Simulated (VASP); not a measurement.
A run of VASP 6.6.1:

The input POSCAR:

```
Tb
1.0
   -1.9959298024      1.9959298024      1.9959298024
    1.9959298024     -1.9959298024      1.9959298024
    1.9959298024      1.9959298024     -1.9959298024
Tb
1
Direct
    0.0000000000      0.0000000000      0.0000000000
```

The input INCAR.step1:

```
SYSTEM = Tb
PREC = Accurate
ENCUT = 520
ISMEAR = 0
SIGMA = 0.05
LREAL = .FALSE.
LASPH = .TRUE.
NELM = 150
ISPIN = 2
MAGMOM = 7.04
LMAXMIX = 6
NBANDS = 20
GGA = PE
ALGO = Normal
EDIFF = 1E-4
LWAVE = .TRUE.
LCHARG = .FALSE.
```

File INCAR.step2:

```
SYSTEM = Tb
PREC = Accurate
ENCUT = 520
EDIFF = 1E-7
ISMEAR = 0
SIGMA = 0.05
LREAL = .FALSE.
LASPH = .TRUE.
NELM = 150
ALGO = Normal
ISIF = 2
LWAVE = .FALSE.
LCHARG = .TRUE.
ISPIN = 2
MAGMOM = 7.04
LORBIT = 11
LMAXMIX = 6
METAGGA = R2SCAN
LMIXTAU = .TRUE.
LELF = .TRUE.
LVHAR = .TRUE.
NBANDS = 20
ISTART = 1
```

The input KPOINTS:

```
regular mesh
0
G
  14 14 14
  0 0 0
```

Potentials or basis: VASP PAW PBE potentials, release 64 (Tb).

The run is started by

```console
$ cat potpaw_PBE.64/Tb/POTCAR > POTCAR
$ cp INCAR.step1 INCAR
$ mpirun -np 1 vasp_std > vasp.out
$ cp INCAR.step2 INCAR
$ mpirun -np 1 vasp_std > vasp.out
```

Hardware: 1 thread of AMD EPYC 9R45 96-Core Processor (Zen 5), on a shared host.

Q: How long does it take, and how much memory?

A: Wall time 11 min on 1 thread of AMD EPYC 9R45 96-Core Processor (Zen 5) (shared host), peak memory 0.24 GiB. Counts: k points 104.
